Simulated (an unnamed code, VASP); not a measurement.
Two plane-wave programs on Mn

```
CELL_PARAMETERS angstrom
2.22978 0.00000 0.00000
0.00000 2.22978 0.00000
0.00000 0.00000 2.22978
ATOMIC_POSITIONS crystal
Mn 0.00000 0.00000 0.00000
```

Alike in both runs: functional LDA; k mesh 13 × 13 × 13; occupations fermi-dirac, width 0.1 eV; no spin polarisation.

The unnamed code relaxed the structure, and its values are those at the end. VASP's run is a single point on that final structure, the one shown.

```csv
,VASP,unnamed code
version,VASP 6.6.1,unnamed code
potentials or method,"VASP PAW LDA potentials, release 64 (Mn_pv), cutoff 520 eV","plane waves (420 eV) with PAW, scalar-relativistic"
valence electrons in the cell,13,15
```

|  | VASP | unnamed code | unnamed code less VASP |
| --- | --- | --- | --- |
| pressure (GPa) | 0.8 | 0.0 | -0.87 |

LDA's correlation is that of Perdew and Zunger in VASP and of Perdew and Wang (1992) in the unnamed code. VASP's potentials hold 13 valence electrons a cell and the unnamed code's 15, so a difference there can come from the potentials and not from the codes.

Time and hardware:

- unnamed code: 2.2 s of wall time on 2 threads of an Arm Neoverse V2, started by `dft run input.yaml --threads 2 --pin off --max-ram 5120MiB --backend cpu --events-out ev --progress --plain --runs-dir out`.

Each time is that of a single run on a shared host, so it is rough. The unnamed code's time covers its whole relaxation, of 6 steps. The unnamed code was a development build. These times show the scale of the cost.
